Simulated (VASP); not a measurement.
Input of a VASP 6.6.1 run:

Contents of INCAR:

```
SYSTEM = Tb
  ALGO = All
  EDIFF = 1E-6
  ENCUT = 690
  GGA = PE
  GGA_COMPAT = .FALSE.
  ISEARCH = 1
  ISIF = 2
  ISMEAR = -1
  ISPIN = 2
  KPAR = 4
  LASPH = .TRUE.
  LCHARG = .FALSE.
  LDAU = .TRUE.
  LDAUJ = 0
  LDAUL = 3
  LDAUPRINT = 1
  LDAUTYPE = 2
  LDAUU = 6
  LMAXMIX = 6
  LORBIT = 11
  LREAL = .FALSE.
  LWAVE = .FALSE.
  MAGMOM = -4.99 5.03
  NBANDS = 30
  NELM = 300
  PREC = Accurate
  SIGMA = 0.05
```

KPOINTS

```
k-points
0
G
  7 7 4
  0 0 0
```

The input POSCAR:

```
Tb
1.0
    3.6010000000      0.0000000000      0.0000000000
   -1.8005000000      3.1185574790      0.0000000000
    0.0000000000      0.0000000000      5.6936000000
Tb
2
Direct
    0.6666666667      0.3333333333      0.7500000000
    0.3333333333      0.6666666667      0.2500000000
```

Potentials or basis: VASP PAW PBE potentials, release 64 (Tb).

Launch:

```sh
$ cat potpaw_PBE.64/Tb/POTCAR > POTCAR
$ mpirun -np 4 vasp_std > vasp.out
```

Task: Estimate the band gap on the k mesh.

Result: Zero (filled and empty bands overlap).

Task: Estimate the net moment.

Result: 0.00 μB per cell.

Task: Estimate the site moments.

Result: Tb -6.07, +6.07 μB.

Task: Predict the pressure.

Result: 0.9 GPa.

Stress tensor (GPa, compression positive):
```
0.10 0.00 0.00
0.00 0.10 0.00
0.00 0.00 2.57
```

Caveat: the magnetic or orbital state may not be the lowest; the antiferromagnetic order is the one typed at the start, and another may lie lower; spin-orbit coupling is left out, which moves the levels of the heavy elements. The state reached can hang on the start; a lower one may exist.

Time and hardware: the PBE+U single point behind this (2 atoms in its input) needed 3.7 min of wall time on 4 MPI ranks of Intel Xeon Platinum 8488C (Sapphire Rapids). The host was shared with other jobs, which can slow a run.
